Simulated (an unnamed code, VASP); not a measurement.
## Pb in VASP and in the unnamed code

```xyz
4
Lattice="4.9116 0.0000 0.0000 -2.4558 4.2536 0.0000 0.0000 0.0000 8.0596" Properties=species:S:1:pos:R:3 pbc="T T T"
Pb    0.0000    2.8357    0.5016
Pb    2.4558    1.4179    4.5314
Pb    0.0000    2.8357    3.5282
Pb    2.4558    1.4179    7.5580
```

Alike in both runs: functional r2SCAN; k mesh 12 × 12 × 6; occupations gaussian, width 0.1 eV; no spin polarisation.

The unnamed code relaxed the structure, and its values are those at the end. VASP's run is a single point on that final structure, the one shown.

```csv
,VASP,unnamed code
version,VASP 6.6.1,unnamed code
potentials or method,"VASP PAW PBE potentials, release 64 (Pb_d)","scalar-relativistic, plane waves, PAW"
plane-wave cutoff (eV),520,500
valence electrons in the cell,56,56
```

```tsv
	VASP	unnamed code	unnamed code less VASP
gap on the k mesh at the Fermi level (eV)	none	none	-
pressure (GPa)	-0.1	-0.1	+0.02
```

VASP's potentials were made for PBE, not for r2SCAN. A gap of «none» marks a metal or a gap that the smearing closes.

Spin-orbit coupling is off throughout.

Cost of the runs:

- unnamed code: 114 s of wall time on 1 thread of an Arm Neoverse V2, started by `dft run input.yaml --threads 1 --pin off --max-ram 2560MiB --backend cpu --events-out ev --progress --plain --runs-dir out`.

Each time is that of a single run on a host shared with other jobs, which can slow it. The unnamed code's time covers its whole relaxation, of 3 steps. The unnamed code was a development build.
